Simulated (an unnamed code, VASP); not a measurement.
# Two plane-wave programs on Re2Br

```
CELL_PARAMETERS angstrom
0.00000 3.05701 3.05701
3.05701 0.00000 3.05701
3.05701 3.05701 0.00000
ATOMIC_POSITIONS crystal
Re 0.25000 0.25000 0.25000
Re 0.75000 0.75000 0.75000
Br 0.00000 0.00000 0.00000
```

Alike in both runs: task single point; functional PBE; k mesh 6 × 6 × 6; occupations gaussian, width 0.1 eV; collinear spin.

|  | VASP | unnamed code |
| --- | --- | --- |
| version | VASP 6.6.1 | unnamed code |
| potentials or method | VASP PAW PBE potentials, release 64 (Re, Br) | scalar-relativistic, plane waves, PAW |
| plane-wave cutoff (eV) | 520 | 420 |
| valence electrons in the cell | 21 | 37 |

The unnamed code gave:

| Quantity | Value |
| --- | --- |
| gap on the k mesh at the Fermi level (eV) | none |
| pressure (GPa) | -15.7 |
| net moment per atom (μB) | 0.00 |

Problem. What did VASP give for the same quantities?

Solution. gap on the k mesh at the Fermi level (eV): none; pressure (GPa): -15.5; net moment per atom (μB): 0.00.

A gap of «none» marks a metal or a gap that the smearing closes. VASP's potentials hold 21 valence electrons a cell and the unnamed code's 37, so a difference there can come from the potentials and not from the codes. The unnamed code's warnings: seeded moment not kept.

Neither program's run includes spin-orbit coupling.

Cost of the runs:

- unnamed code: 9 s of wall time on 1 thread of an AMD EPYC 7R43 (Zen 3), started by `dft run input.yaml --threads 1 --pin off --max-ram 2560MiB --backend cpu --events-out ev --progress --plain --runs-dir out`.

Each run was timed once on a host shared with other jobs, which can slow it. A run may also have computed things that aren't shown. The unnamed code was a development build.
